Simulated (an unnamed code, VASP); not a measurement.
# Two plane-wave programs on NbSiO4

```
CELL_PARAMETERS angstrom
0.00000 3.79914 0.00000
6.34174 -1.89957 0.00000
2.03684 0.00000 -6.30619
ATOMIC_POSITIONS crystal
O 0.11344 0.27468 0.48530
O 0.83876 0.72532 0.51470
O 0.25313 0.51886 0.85390
O 0.73427 0.48114 0.14610
O 0.37116 0.72492 0.20100
O 0.64624 0.27508 0.79900
O 0.08013 0.10966 0.13910
O 0.97047 0.89034 0.86090
Nb 0.10317 0.20634 0.76946
Nb 0.89683 0.79366 0.23054
Si 0.20479 0.39422 0.18645
Si 0.81057 0.60578 0.81355
```

Alike in both runs: task single point; functional r2SCAN; k mesh 5 × 5 × 3; occupations fermi-dirac, width 0.0522 eV; no spin polarisation.

```csv
,VASP,unnamed code
version,VASP 6.6.1,unnamed code
potentials or method,"VASP PAW PBE potentials, release 64 (O, Nb_sv, Si), cutoff 660 eV",PAW plane waves
valence electrons in the cell,82,82
```

The unnamed code gave:

| Quantity | Value |
| --- | --- |
| pressure (GPa) | -7.6 |
| rms of the force components (eV/Å) | 1.314 |

Problem. What did VASP give for the same quantities?

Solution. Pressure (GPa): -7.8; rms of the force components (eV/Å): 1.307.

VASP's potentials were made for PBE, not for r2SCAN. With one functional, cell and mesh, what is left measures potentials, basis and numerics.
